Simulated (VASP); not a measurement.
Set up this calculation in VASP 6.6.1, as the native input.

```
Task                   : single point
Functional             : PBE
Dispersion             : D3(BJ)
Potentials or basis    : VASP PAW PBE potentials, release 64 (Al, As)
Cutoff                 : 400 eV
k mesh                 : 9 × 9 × 1
Occupations            : gaussian, width 0.05 eV
Spin                   : no spin polarisation
Dipole correction      : yes
Further INCAR settings : ALGO = Normal; EDIFF = 1e-06; NBANDS = 16; NELMDL = -8
```

The structure of AlAs lies in POSCAR:

```
AlAs
1.0
    4.0381638309      0.0000000000      0.0000000000
   -2.0190819154      3.4971524622      0.0000000000
    0.0000000000      0.0000000000     18.4172773539
Al As
2 2
Direct
    0.3333333333      0.6666666667      0.2692384212
    0.4444444444      1.8888888889      0.4906956213
    0.6666666667      0.3333333333      0.2443357894
    0.7777777778      1.5555555556      0.4657929895
```

This cell differs from its parent crystal: layers slid over each other.

The input as run:

INCAR

```
PREC = Accurate
ENCUT = 400
EDIFF = 1E-6
ISMEAR = 0
SIGMA = 0.05
LREAL = F
LASPH = T
NELM = 120
ALGO = Normal
ISIF = 2
LWAVE = F
LCHARG = F
LDIPOL = T
IDIPOL = 3
DIPOL = 0.5 0.5 0.368
GGA = PE
IVDW = 12
NBANDS = 16
GGA_COMPAT = F
NELMDL = -8
```

KPOINTS

```
regular mesh
0
Gamma
  9 9 1
```

Potentials or basis: VASP PAW PBE potentials, release 64 (Al, As).

Command:

```console
$ cat potpaw_PBE.64/Al/POTCAR potpaw_PBE.64/As/POTCAR > POTCAR
$ mpirun -np 1 vasp_std > vasp.out
```

It gave:

```json
{
  "Largest force": "0.156 eV/Å",
  "Band gap on the k mesh": "0.86 eV (least direct gap 0.96 eV)",
  "Dispersion energy per atom": "-0.182 eV"
}
```

Caveat: the cell differs from its parent crystal (layers slid over each other).

It took 4.1 min on 1 thread of Intel Xeon 8481C, with other jobs on the host, peak memory 0.31 GiB.
